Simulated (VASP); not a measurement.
A run of VASP 6.6.1 is set up as follows.

File INCAR:

```
SYSTEM = SnO
PREC     = Accurate       ! precision mode
ENCUT    = 520            ! plane-wave cutoff, eV
EDIFF    = 1E-6           ! SCF threshold, eV
ISMEAR   = 0              ! smearing method
SIGMA    = 0.05           ! smearing width, eV
LREAL    = .FALSE.        ! projectors in reciprocal space
LASPH    = .TRUE.         ! aspherical terms in the spheres
NELM     = 120            ! most SCF steps
ALGO     = Normal         ! electronic algorithm
ISIF     = 2              ! what is computed and relaxed
LWAVE    = .FALSE.        ! write WAVECAR
LCHARG   = .TRUE.         ! write CHGCAR
LDIPOL   = .TRUE.       
IDIPOL   = 3            
DIPOL    = 0.5 0.5 0.407
GGA      = PE             ! functional
IVDW     = 12             ! dispersion correction
LELF     = .TRUE.         ! ELF
LVHAR    = .TRUE.       
LVACPOTAV= .TRUE.       
NBANDS   = 50             ! bands
GGA_COMPAT= .FALSE.      
NELMDL   = -8
```

File KPOINTS:

```
regular mesh
0
G
  7 8 1
  0 0 0
```

File POSCAR:

```
SnO
1.0
    3.9359997327      0.0000000000      0.0000000000
    0.0000000000      3.3769184774      0.0000000000
    0.0000000000      0.0000000000     22.8281215840
Sn O
4 4
Direct
    0.1287938813      0.2500000000      0.3138261186
    0.6287938813      0.7500000000      0.1971252862
    1.2954605480      0.9166666667      0.6167008324
    0.7954605480      0.4166666667      0.5000000000
    0.4312061187      0.7500000000      0.2846485793
   -0.0687938813      0.2500000000      0.2263028255
    0.9930483106      0.4166666667      0.5875232931
    1.4930483106      0.9166666667      0.5291775393
```

Potentials or basis: VASP PAW PBE potentials, release 64 (Sn_d, O).

Launch:

```bash
$ cat potpaw_PBE.64/Sn_d/POTCAR potpaw_PBE.64/O/POTCAR > POTCAR
$ mpirun -np 1 vasp_std > vasp.out
```

(1) Predict the largest force.

(2) Estimate the dispersion energy per atom.

Answers

(1) 0.126 eV/Å.

(2) -0.164 eV.

Caveat: the cell differs from its parent crystal (layers slid over each other).

Run time: the PBE+D3(BJ) single point behind this (8 atoms in its input) took 27 min of wall time on one MPI rank of Intel Xeon 8259CL. The host was shared with other jobs.
